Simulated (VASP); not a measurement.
**Cu: single point with PBEsol**

The system is Cu.

```xyz
1
Lattice="0.0000 1.6743 1.8560 1.6743 0.0000 1.8560 1.6743 1.6743 0.0000" Properties=species:S:1:pos:R:3 pbc="T T T"
Cu    0.0000    0.0000    0.0000
```

```json
{"Program": "VASP 6.6.1", "Task": "single point", "Functional": "PBEsol", "Potentials or basis": "VASP PAW PBE potentials, release 64 (Cu)", "Cutoff": "520 eV", "k mesh": "24 × 24 × 24", "Occupations": "gaussian, width 0.15 eV", "Spin": "no spin polarisation"}
```

The pressure is 19.3 GPa and the band gap on the k mesh is zero (an odd number of electrons rules out a gap without spin polarisation).

Stress tensor (GPa, compression positive):
```
23.17  0.00  0.00
 0.00 23.17  0.00
 0.00  0.00 11.50
```

Levels at points of the mesh, in eV from the Fermi level:
| k point | band 2 | band 3 | band 4 | band 5 | band 6 | band 7 | band 8 | band 9 | band 10 | band 11 |
| --- | --- | --- | --- | --- | --- | --- | --- | --- | --- | --- |
| (0.00, 0.00, 0.00) | -3.90 | -3.25 | -3.25 | -2.84 | -2.19 | 23.76 | 26.63 | 27.53 | 27.53 | 29.84 |
| (0.50, 0.00, 0.00) | -3.83 | -3.24 | -1.90 | -1.70 | -1.43 | 4.44 | 20.07 | 24.41 | 25.08 | 25.94 |
| (0.50, 0.50, 0.00) | -5.17 | -1.77 | -1.66 | -1.66 | -0.16 | 6.16 | 15.83 | 15.83 | 20.40 | 24.01 |
| (0.50, 0.00, 0.50) | -5.16 | -1.86 | -1.84 | -1.40 | 2.18 | 8.96 | 13.21 | 13.33 | 18.25 | 21.76 |

Run time: 4.5 min on 1 thread of Intel Xeon 8259CL (shared host), peak memory 0.24 GiB.

Caveat: the stress differs along the axes, from 12 to 23 GPa; the PAW data sets were made with another functional, which shifts forces and pressure a little.
